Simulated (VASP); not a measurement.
# Li5NbO5 (C2/m) in VASP: a series of runs

The runs below take Li5NbO5 through single point, relaxation of shape and atoms at fixed volume, with r2SCAN.

Program: VASP 6.6.1. These are calculated values, not measurements. Logs are shortened: lines on timing, memory, paths and dates and some standing lists are left out, and cuts for length are marked.

**1. The cell of the first run**

Symmetry: C2/m, No. 12, monoclinic system. The conventional cell has a = 9.527 Å, b = 3.950 Å, c = 5.825 Å, α = 90.00°, β = 108.36°, γ = 90.00°. Li (site symmetry m) has 5 O at 1.91 to 2.36 Å and 6 Li at 2.60 to 2.75 Å within 2.8 Å. Li (site symmetry m) has 5 O at 1.98 to 2.21 Å and 5 Li at 2.57 to 2.75 Å and 1 Nb at 2.80 Å within 2.8 Å. Within 2.6 Å of Li (site symmetry 2/m) lie 4 O at 1.97 to 2.09 Å and 2 Li at 2.60 Å. Within 2.6 Å of Nb (site symmetry 2/m) lie 6 O at 1.96 to 1.98 Å. Within 2.5 Å of O (site symmetry m) lie 5 Li at 1.91 to 2.02 Å and 1 Nb at 1.96 Å. Within 2.6 Å of O (site symmetry m) lie 5 Li at 1.97 to 2.09 Å and 1 Nb at 1.98 Å. O (site symmetry 2/m) has 2 Nb at 1.97 Å and 4 Li at 2.21 to 2.36 Å within 2.6 Å.

**2. Single point, r2SCAN (biaxial strain in the a-b plane: -1.5 %)**

Input file POSCAR:

```
Li5NbO5
1.0
    4.7635744236     -1.9749842274      0.0023017805
    4.7635744236      1.9749842274      0.0023017805
   -1.8380839034      0.0000000000      5.5279006223
Li Nb O
5 1 5
Direct
    0.7125211951      0.7125211951      0.3443682403
    0.6909067330      0.6909067330      0.8616028655
    0.0000000000      0.0000000000      0.5000000000
    0.3090932670      0.3090932670      0.1383971345
    0.2874788049      0.2874788049      0.6556317597
    0.0000000000      0.0000000000      0.0000000000
    0.8537799533      0.8537799533      0.1737288567
    0.8423584656      0.8423584656      0.6820998110
    0.5000000000      0.5000000000      0.0000000000
    0.1576415344      0.1576415344      0.3179001890
    0.1462200467      0.1462200467      0.8262711433
```

Input file INCAR.step1:

```
PREC     = Accurate       # precision mode
ENCUT    = 520            # plane-wave cutoff, eV
ISMEAR   = 0              # smearing method
SIGMA    = 0.02           # smearing width, eV
LREAL    = F              # projectors in reciprocal space
LASPH    = T              # aspherical terms in the spheres
NELM     = 100            # most SCF steps
NBANDS   = 40             # bands
GGA      = PE             # functional
ALGO     = Normal         # electronic algorithm
EDIFF    = 1E-4           # SCF threshold, eV
LWAVE    = T              # write WAVECAR
LCHARG   = F              # write CHGCAR
```

Input file INCAR.step2:

```
PREC     = Accurate       # precision mode
ENCUT    = 520            # plane-wave cutoff, eV
EDIFF    = 1E-7           # SCF threshold, eV
ISMEAR   = 0              # smearing method
SIGMA    = 0.02           # smearing width, eV
LREAL    = F              # projectors in reciprocal space
LASPH    = T              # aspherical terms in the spheres
NELM     = 100            # most SCF steps
ALGO     = Normal         # electronic algorithm
ISIF     = 2              # what is computed and relaxed
LWAVE    = F              # write WAVECAR
LCHARG   = F              # write CHGCAR
METAGGA  = R2SCAN         # meta-GGA
LMIXTAU  = T            
NBANDS   = 40             # bands
ISTART   = 1
```

Input file KPOINTS:

```
regular mesh
0
Gamma
  6 6 4
```

Potentials or basis: VASP PAW PBE potentials, release 64 (Li_sv, Nb_sv, O).

On the command line:

```bash
cat potpaw_PBE.64/Li_sv/POTCAR potpaw_PBE.64/Nb_sv/POTCAR potpaw_PBE.64/O/POTCAR > POTCAR
cp INCAR.step1 INCAR
mpirun -np 1 vasp_std > vasp.out
cp INCAR.step2 INCAR
mpirun -np 1 vasp_std > vasp.out
```

OUTCAR:

```text
PREC = Accurate
   ENCUT = 520
   EDIFF = 1E-7
   ISMEAR = 0
   LREAL = F
   LASPH = T
   NELM = 100
   ISIF = 2
   METAGGA = R2SCAN
   ISTART = 1

 ion  position               nearest neighbor table
   1  0.713  0.713  0.344-   7 1.91   8 1.97  10 2.04  10 2.04   3 2.60
   2  0.691  0.691  0.862-   7 1.98  11 2.02  11 2.02   8 2.03   9 2.21   4 2.57   4 2.57   6 2.80

   3  0.000  0.000  0.500-   7 1.97  11 1.97  10 2.09   8 2.09   1 2.60   5 2.60
   4  0.309  0.309  0.138-  11 1.98   7 2.02   7 2.02  10 2.03   9 2.21   2 2.57   2 2.57   6 2.80

   5  0.287  0.287  0.656-  11 1.91  10 1.97   8 2.04   8 2.04   3 2.60
   6  0.000  0.000  0.000-   7 1.96  11 1.96   9 1.97   9 1.97  10 1.98   8 1.98   2 2.80   4 2.80

   7  0.854  0.854  0.174-   1 1.91   6 1.96   3 1.97   2 1.98   4 2.02   4 2.02
   8  0.842  0.842  0.682-   1 1.97   6 1.98   2 2.03   5 2.04   5 2.04   3 2.09
   9  0.500  0.500  0.000-   6 1.97   6 1.97   2 2.21   4 2.21
  10  0.158  0.158  0.318-   5 1.97   6 1.98   4 2.03   1 2.04   1 2.04   3 2.09
  11  0.146  0.146  0.826-   5 1.91   6 1.96   3 1.97   4 1.98   2 2.02   2 2.02

  LATTYP: Found a base centered monoclinic cell.
 ALAT       =     9.5271499594
 B/A-ratio  =     0.4146012681
 C/A-ratio  =     0.6114611173
 COS(beta)  =    -0.3150662312

  Lattice vectors:

 A1 = (   4.7635744236,  -1.9749842274,   0.0023017805)
 A2 = (   4.7635744236,   1.9749842274,   0.0023017805)
 A3 = (  -1.8380839034,   0.0000000000,   5.5279006223)

Analysis of symmetry for initial positions (statically):
=====================================================================
 Subroutine PRICEL returns:
 Original cell was already a primitive cell.

 Routine SETGRP: Setting up the symmetry group for a
 base centered monoclinic supercell.

 Subroutine GETGRP returns: Found  4 space group operations
 (whereof  4 operations were pure point group operations)
 out of a pool of  4 trial point group operations.

The static configuration has the point symmetry C_2h.

Analysis of symmetry for dynamics (positions and initial velocities):
=====================================================================
 Subroutine PRICEL returns:
 Original cell was already a primitive cell.

 Routine SETGRP: Setting up the symmetry group for a
 base centered monoclinic supercell.

 Subroutine GETGRP returns: Found  4 space group operations
 (whereof  4 operations were pure point group operations)
 out of a pool of  4 trial point group operations.

The dynamic configuration has the point symmetry C_2h.

 Subroutine INISYM returns: Found  4 space group operations
 (whereof  4 operations are pure point group operations),
 and found     1 'primitive' translations

----------------------------------------------------------------------------------------

                                     Primitive cell

  volume of cell :     104.0295

  direct lattice vectors                    reciprocal lattice vectors
     4.763574424 -1.974984227  0.002301780     0.104946335 -0.253166579  0.034895738
     4.763574424  1.974984227  0.002301780     0.104946335  0.253166579  0.034895738
    -1.838083903  0.000000000  5.527900622    -0.000087398  0.000000000  0.180871442

  length of vectors
     5.156763451  5.156763451  5.825481759     0.276269366  0.276269366  0.180871463

  position of ions in fractional coordinates (direct lattice)
     0.712521195  0.712521195  0.344368240
     0.690906733  0.690906733  0.861602865
     0.000000000  0.000000000  0.500000000
     0.309093267  0.309093267  0.138397135
     0.287478805  0.287478805  0.655631760
     0.000000000  0.000000000  0.000000000
     0.853779953  0.853779953  0.173728857
     0.842358466  0.842358466  0.682099811
     0.500000000  0.500000000  1.000000000
     0.157641534  0.157641534  0.317900189
     0.146220047  0.146220047  0.826271143

  ion indices of the primitive-cell ions
   primitive index   ion index
                 1           1
                 2           2
                 3           3
                 4           4
                 5           5
                 6           6
                 7           7
                 8           8
                 9           9
                10          10
                11          11

----------------------------------------------------------------------------------------

 KPOINTS: regular mesh

Automatic generation of k-mesh.
 Grid dimensions read from file:
 generate k-points for:    6    6    4

 Generating k-lattice:

  Cartesian coordinates                     Fractional coordinates (reciprocal lattice)
     0.017491056 -0.042194430  0.005815956     0.166666667  0.000000000  0.000000000
     0.017491056  0.042194430  0.005815956     0.000000000  0.166666667  0.000000000
    -0.000021849  0.000000000  0.045217860    -0.000000000 -0.000000000  0.250000000

  Length of vectors
     0.046044894  0.046044894  0.045217866

  Shift w.r.t. Gamma in fractional coordinates (k-lattice)
     0.000000000  0.000000000  0.000000000

 Subroutine IBZKPT returns following result:
 ===========================================

 Found     47 irreducible k-points:

 Following reciprocal coordinates:
            Coordinates               Weight
  0.000000  0.000000  0.000000      1.000000
  0.166667  0.000000  0.000000      4.000000
  0.333333 -0.000000  0.000000      4.000000
  0.500000 -0.000000  0.000000      2.000000
  0.166667  0.166667  0.000000      2.000000
  0.333333  0.166667  0.000000      4.000000
[... 16 lines left out ...]
 -0.333333  0.166667  0.250000      4.000000
 -0.166667  0.166667  0.250000      4.000000
 [... further k-points ...]
   k-points           NKPTS =     47   k-points in BZ     NKDIM =     47   number of bands    NBANDS=     40
   number of dos      NEDOS =    301   number of ions     NIONS =     11
   total plane-waves  NPLWV =  76800
   dimension x,y,z NGX =    40 NGY =   40 NGZ =   48
   dimension x,y,z NGXF=    80 NGYF=   80 NGZF=   96
   ions per type =               5   1   5
   NGX,Y,Z   is equivalent  to a cutoff of  12.90, 12.90, 13.70 a.u.
   NGXF,Y,Z  is equivalent  to a cutoff of  25.79, 25.79, 27.40 a.u.
 SYSTEM =  unknown system
   PREC   = accura    normal or accurate (medium, high low for compatibility)
   ISTART =      1    job   : 0-new  1-cont  2-samecut
   ICHARG =      0    charge: 1-file 2-atom 10-const
   ISPIN  =      1    spin polarized calculation?
   LNONCOLLINEAR =      F non collinear calculations
   LSORBIT =      F    spin-orbit coupling
   LASPH  =      T    aspherical Exc in radial PAW
   ENCUT  =  520.0 eV  38.22 Ry    6.18 a.u.   9.59  9.59 10.83*2*pi/ulx,y,z
   NELM   =    100;   NELMIN=  2; NELMDL=  0     # of ELM steps
   EDIFF  = 0.1E-06   stopping-criterion for ELM
   LREAL  =      F    real-space projection
   EDIFFG = 0.1E-05   stopping-criterion for IOM
   NSW    =      0    number of steps for IOM
   IBRION =     -1    ionic relax: 0-MD 1-quasi-New 2-CG
   NFREE  =      0    steps in history (QN), initial steepest desc. (CG)
   ISIF   =      2    stress and relaxation
   ISYM   =      2    0-nonsym 1-usesym 2-fastsym
   POTIM  = 0.5000    time-step for ionic-motion
   TEBEG  =    0.0;   TEEND  =   0.0 temperature during run
   PSTRESS=    0.0 pullay stress
   NELECT =      58.0000    total number of electrons
   NUPDOWN=      -1.0000    fix difference up-down
   EMIN   =  10.00;   EMAX   =-10.00  energy-range for DOS
   EFERMI =   0.00;   METHOD = LEGACY
   ISMEAR =     0;   SIGMA  =   0.02  broadening in eV -4-tet -1-fermi 0-gaus
   EFERMI_NEDOS =   21; number of points for ismear=-14 and -15
   IALGO  =     38    algorithm
   IMIX   =      4    mixing-type and parameters
     AMIX     =   0.40;   BMIX     =  1.00
     AMIX_MAG =   1.60;   BMIX_MAG =  1.00
  volume/ion in A,a.u.               =       9.46        63.82
  Fermi-wavevector in a.u.,A,eV,Ry     =   1.347406  2.546229 24.701435  1.815504
  Thomas-Fermi vector in A             =   2.475160
   LORBIT       =      0    0 simple, 1 ext, 2 COOP (PROOUT), +10 PAW based schemes
   METAGGA = R2SCAN    functional components
   LHFCALC =     F    Hartree Fock is set to
   AEXX    =    0.0000 exact exchange contribution
   IVDW    =     0    specifies the selected vdW correction
   LEPSILON=     F    determine dielectric tensor
   LRPA    =     F    only Hartree local field effects (RPA)
 non-spin polarized calculation
 Gauss-broadening in eV      SIGMA  =   0.02
  energy-cutoff  :      520.00
  volume of cell :      104.03
 maximum number of plane-waves:      2829
 NGX is ok and might be reduce to    40

 number of electron      58.0000002 magnetization

 Free energy of the ion-electron system (eV)
  ---------------------------------------------------
  ext. energy  EPLUGINS =         0.00000000
  ---------------------------------------------------
  free energy    TOTEN  =       -94.06552593 eV

  energy without entropy =      -94.06552593  energy(sigma->0) =      -94.06552593

 E-fermi :   2.5587     XC(G=0): -10.6936

 val. band max:        2.3783221960   @ k =  -0.3333   0.1667  -0.0000
 cond. band min:       5.9866271533   @ k =   0.0000   0.0000   0.0000
 fundamental gap:      3.6083049573
 Fermi energy:         2.5587196588

 k-point     1 :       0.0000    0.0000    0.0000
  band No.  band energies     occupation
      1     -53.6421      2.00000
      2     -42.2476      2.00000
      3     -41.8918      2.00000
      4     -41.8474      2.00000
      5     -41.4798      2.00000
      6     -41.4457      2.00000
[... 32 lines left out ...]
     39      13.3865      0.00000
     40      14.9775      0.00000

 k-point     2 :       0.1667    0.0000    0.0000
  band No.  band energies     occupation
      1     -53.6412      2.00000
      2     -42.2475      2.00000
      3     -41.8885      2.00000
      4     -41.8499      2.00000
      5     -41.4775      2.00000
      6     -41.4480      2.00000
[... 32 lines left out ...]
     39      14.3747      0.00000
     40      14.7624      0.00000

 k-point     3 :       0.3333   -0.0000    0.0000
  band No.  band energies     occupation
      1     -53.6394      2.00000
      2     -42.2472      2.00000
      3     -41.8796      2.00000
      4     -41.8573      2.00000
      5     -41.4713      2.00000
      6     -41.4543      2.00000
[... 853 lines left out ...]
  band No.  band energies     occupation
      1     -53.6384      2.00000
      2     -42.2472      2.00000
      3     -41.8681      2.00000
      4     -41.8679      2.00000
      5     -41.4630      2.00000
      6     -41.4627      2.00000
[... 32 lines left out ...]
     39      14.0980      0.00000
     40      14.1652      0.00000

 k-point    24 :      -0.1667    0.1667    0.2500
  band No.  band energies     occupation
      1     -53.6394      2.00000
      2     -42.2474      2.00000
      3     -41.8795      2.00000
      4     -41.8573      2.00000
      5     -41.4716      2.00000
      6     -41.4541      2.00000
[... 32 lines left out ...]
     39      14.0994      0.00000
     40      14.2848      0.00000

 [... further k-points ...]
[... 5 lines left out ...]
  --------------------------------------------------------------------------------------
  -------------------------------------------------------------------------------------
  Total        2.9540084      3.2692150     -0.4109981      0.0000000      0.0000000     -0.0589767
  in kB       45.4952161     50.3497687     -6.3298551      0.0000000      0.0000000     -0.9083105
  external PRESSURE =      29.8383765 kB  Pullay stress =       0.0000000 kB

 VOLUME and BASIS-vectors are now :
 -----------------------------------------------------------------------------
  energy-cutoff  :      520.00
  volume of cell :      104.03
      direct lattice vectors                 reciprocal lattice vectors
     4.763574424 -1.974984227  0.002301780     0.104946335 -0.253166579  0.034895738
     4.763574424  1.974984227  0.002301780     0.104946335  0.253166579  0.034895738
    -1.838083903  0.000000000  5.527900622    -0.000087398  0.000000000  0.180871442

 POSITION                                       TOTAL-FORCE (eV/Angst)
 -----------------------------------------------------------------------------------
      6.15532      0.00000      1.90691         0.008566     -0.000000      0.042101
      4.99867      0.00000      4.76604        -0.059761     -0.000000     -0.040166
     -0.91904      0.00000      2.76395        -0.000000      0.000000      0.000000
      2.69039      0.00000      0.76647         0.059761     -0.000000      0.040166
      1.53375      0.00000      3.62559        -0.008566     -0.000000     -0.042101
      0.00000      0.00000      0.00000         0.000000     -0.000000      0.000000
      7.81476      0.00000      0.96429        -0.336522     -0.000000      0.051301
      6.77152      0.00000      3.77446        -0.065052     -0.000000     -0.032501
      4.76357      0.00000      0.00230         0.000000     -0.000000      0.000000
      0.91755      0.00000      1.75805         0.065052     -0.000000      0.032501
     -0.12570      0.00000      4.56822         0.336522     -0.000000     -0.051301
 -----------------------------------------------------------------------------------
    total drift:                                0.000000      0.000000     -0.000000

  FREE ENERGIE OF THE ION-ELECTRON SYSTEM (eV)
  ---------------------------------------------------
  free  energy   TOTEN  =       -94.0655259348 eV

  energy  without entropy=      -94.0655259348  energy(sigma->0) =      -94.06552593
```

Wall time 16 min (1 thread of Intel Xeon Platinum 8488C (Sapphire Rapids), shared host); peak memory 0.39 GiB.

Results:

```yaml
Free_energy: -94.0655 eV
Largest_force: 0.340 eV/Å
Band_gap_on_the_k_mesh: 3.61 eV (least direct gap 3.68 eV)
```

Forces on the atoms (eV/Å):
```
Li   0.009  0.000  0.042
Li  -0.060  0.000 -0.040
Li   0.000  0.000  0.000
Li   0.060  0.000  0.040
Li  -0.009  0.000 -0.042
Nb   0.000  0.000  0.000
O   -0.337  0.000  0.051
O   -0.065  0.000 -0.033
O    0.000  0.000  0.000
O    0.065  0.000  0.033
O    0.337  0.000 -0.051
```

Levels at points of the mesh, in eV from the valence-band top:
```
           k point  band 25  band 26  band 27  band 28  band 29  band 30  band 31  band 32  band 33  band 34
(0.00, 0.00, 0.00)    -1.21    -0.55    -0.32    -0.10    -0.07     3.61     4.04     4.84     5.34     7.23
(0.50, 0.00, 0.00)    -0.65    -0.44    -0.36    -0.13    -0.11     4.73     5.46     5.52     5.76     9.09
(0.50, 0.50, 0.00)    -1.20    -1.14    -1.12    -0.63    -0.14     3.77     4.08     4.10     6.14     7.34
(0.00, 0.00, 0.50)    -1.23    -1.11    -0.94    -0.67    -0.18     3.92     4.13     5.04     6.07     7.32
(0.50, 0.00, 0.50)    -1.02    -0.76    -0.46    -0.37    -0.19     4.94     5.42     5.65     6.20     9.23
(0.50, 0.50, 0.50)    -1.21    -0.65    -0.59    -0.59    -0.21     3.70     3.83     4.92     6.60     7.19
```

Caveat: the cell differs from its parent crystal (biaxial strain in the a-b plane: -1.5 %); the cutoff is under 1.25 times the usual one of these potentials, so pressure, stress and relaxed cells hold a basis-set (Pulay) error; the PAW data sets were made with another functional, which shifts forces and pressure a little. A k mesh can miss the band edges.

**3. Single point, r2SCAN**

This run uses another cell than the first one, of 9.66 Å³/atom.

POSCAR, as its differences from that of step 2:

```diff
@@ -2,5 +2,5 @@
 1.0
-    4.7635744236     -1.9749842274      0.0023017805
-    4.7635744236      1.9749842274      0.0023017805
-   -1.8380839034      0.0000000000      5.5279006223
+    4.8361161661     -2.0050601294      0.0023368330
+    4.8361161661      2.0050601294      0.0023368330
+   -1.8660105163      0.0000000000      5.4785718662
 Li Nb O
```

Input file INCAR.step1:

```
SYSTEM = Li5NbO5
ALGO = Normal
EDIFF = 1E-4
ENCUT = 520
GGA = PE
ISMEAR = 0
LASPH = .TRUE.
LCHARG = .FALSE.
LREAL = .FALSE.
LWAVE = .TRUE.
NBANDS = 40
NELM = 100
PREC = Accurate
SIGMA = 0.02
```

Input file INCAR.step2:

```
SYSTEM = Li5NbO5
ALGO = Normal
EDIFF = 1E-6
ENCUT = 520
ISIF = 2
ISMEAR = 0
ISTART = 1
LASPH = .TRUE.
LCHARG = .FALSE.
LMIXTAU = .TRUE.
LREAL = .FALSE.
LWAVE = .FALSE.
METAGGA = R2SCAN
NBANDS = 40
NELM = 100
PREC = Accurate
SIGMA = 0.02
```

Input file KPOINTS:

```
k-points
0
G
  6 6 4
  0 0 0
```

Potentials or basis: VASP PAW PBE potentials, release 64 (Li_sv, Nb_sv, O).

On the command line:

```bash
cat potpaw_PBE.64/Li_sv/POTCAR potpaw_PBE.64/Nb_sv/POTCAR potpaw_PBE.64/O/POTCAR > POTCAR
cp INCAR.step1 INCAR
mpirun -np 1 vasp_std > vasp.out
cp INCAR.step2 INCAR
mpirun -np 1 vasp_std > vasp.out
```

It took 15 min on 1 thread of Intel Xeon Platinum 8488C (Sapphire Rapids), shared host; peak memory 0.39 GiB.

The run converged. Its results:

```yaml
Free_energy: -94.1167 eV
Largest_force: 0.047 eV/Å
Band_gap_on_the_k_mesh: 3.62 eV (least direct gap 3.68 eV)
```

Forces in eV/Å, atoms in the order of the input:
```
Li   0.047  0.000 -0.005
Li  -0.016  0.000 -0.018
Li   0.000  0.000  0.000
Li   0.016  0.000  0.018
Li  -0.047  0.000  0.005
Nb   0.000  0.000  0.000
O   -0.017  0.000 -0.012
O   -0.010  0.000 -0.029
O    0.000  0.000  0.000
O    0.010  0.000  0.029
O    0.017  0.000  0.012
```

Levels at points of the mesh, in eV from the valence-band top:
```csv
k point,band 27,band 28,band 29,band 30,band 31,band 32
"(0.00, 0.00, 0.00)",-0.30,-0.13,-0.06,3.62,3.94,4.80
"(0.50, 0.00, 0.00)",-0.37,-0.11,-0.09,4.68,5.34,5.44
"(0.50, 0.50, 0.00)",-1.09,-0.58,-0.10,3.70,4.11,4.12
"(0.00, 0.00, 0.50)",-0.90,-0.63,-0.24,3.86,4.12,4.96
"(0.50, 0.00, 0.50)",-0.48,-0.36,-0.17,4.88,5.30,5.49
"(0.50, 0.50, 0.50)",-0.61,-0.58,-0.24,3.66,3.82,4.92
```

Caveat: the cutoff is under 1.25 times the usual one of these potentials, so pressure, stress and relaxed cells hold a basis-set (Pulay) error; the PAW data sets were made with another functional, which shifts forces and pressure a little. A k mesh can miss the band edges.

(Part 1 of 2 ends here.)
